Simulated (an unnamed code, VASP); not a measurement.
# Two plane-wave programs on CoSi2

The input INCAR:

```
ALGO = Normal
EDIFF = 1E-7
ENCUT = 520
GGA = PE
ISIF = 2
ISMEAR = 0
LASPH = True
LCHARG = True
LELF = True
LREAL = False
LVHAR = True
LWAVE = False
NBANDS = 16
NELM = 80
PREC = Accurate
SIGMA = 0.15
```

KPOINTS

```
k-points
0
Gamma
  16 16 16
```

The input POSCAR:

```
CoSi2
1.0
    0.0000000000      2.8407354013      2.6799390578
    2.6799390578      0.0000000000      2.6799390578
    2.6799390578      2.8407354013      0.0000000000
Co Si
1 2
Direct
    0.0000000000      0.0000000000      0.0000000000
    0.2500000000      0.2500000000      0.2500000000
    0.7500000000      0.7500000000      0.7500000000
```

Input for the unnamed code:

```yaml
crystal:
  lattice:
    - [0.0, 2.8407354013, 2.6799390578]
    - [2.6799390578, 0.0, 2.6799390578]
    - [2.6799390578, 2.8407354013, 0.0]
  atoms:
    - { symbol: Co, position: [0.0, 0.0, 0.0] }
    - { symbol: Si, position: [0.25, 0.25, 0.25] }
    - { symbol: Si, position: [0.75, 0.75, 0.75] }
basis:
  ecutwfc: 420
kpoints:
  mp_grid: { grid: [16, 16, 16] }
hamiltonian:
  xc: pbe
scf:
  occupations: { method: gaussian, width: 0.15 }
output:
  forces: true
  stress: true
  eigenvalues: true
```

Change from the starting cell: strain +0.0600 x Voigt [0, 1, 0, 0, 0, 0], atoms carried along.

Alike in both runs: task single point; functional PBE; k mesh 16 × 16 × 16; occupations gaussian, width 0.15 eV; no spin polarisation.

```csv
,VASP,unnamed code
version,VASP 6.6.1,unnamed code
potentials or method,"VASP PAW PBE potentials, release 64 (Co, Si)","scalar-relativistic, plane waves, PAW"
plane-wave cutoff (eV),520,420
valence electrons in the cell,17,25
```

```tsv
	VASP	unnamed code	unnamed code less VASP
gap on the k mesh at the Fermi level (eV)	none	none	-
pressure (GPa)	-9.0	-8.9	+0.10
traceless stress, the component that is largest in VASP (GPa)	-2.56	-2.58	-0.017
```

A gap of «none» marks a metal or a gap that the smearing closes. With one functional, cell and mesh, what is left measures potentials, basis and numerics. VASP's potentials hold 17 valence electrons a cell and the unnamed code's 25, so a difference there can come from the potentials and not from the codes.

Time and hardware:

- unnamed code: 9.8 s of wall time on 1 thread of an AMD EPYC 7R43 (Zen 3), started by `dft run input.yaml --threads 1 --pin off --max-ram 2560MiB --backend cpu --events-out ev --progress --plain --runs-dir out`.

Each time is that of a single run on a shared host, so it is rough. A time includes anything else that the run computed. The unnamed code was a development build. These times show the scale of the cost.
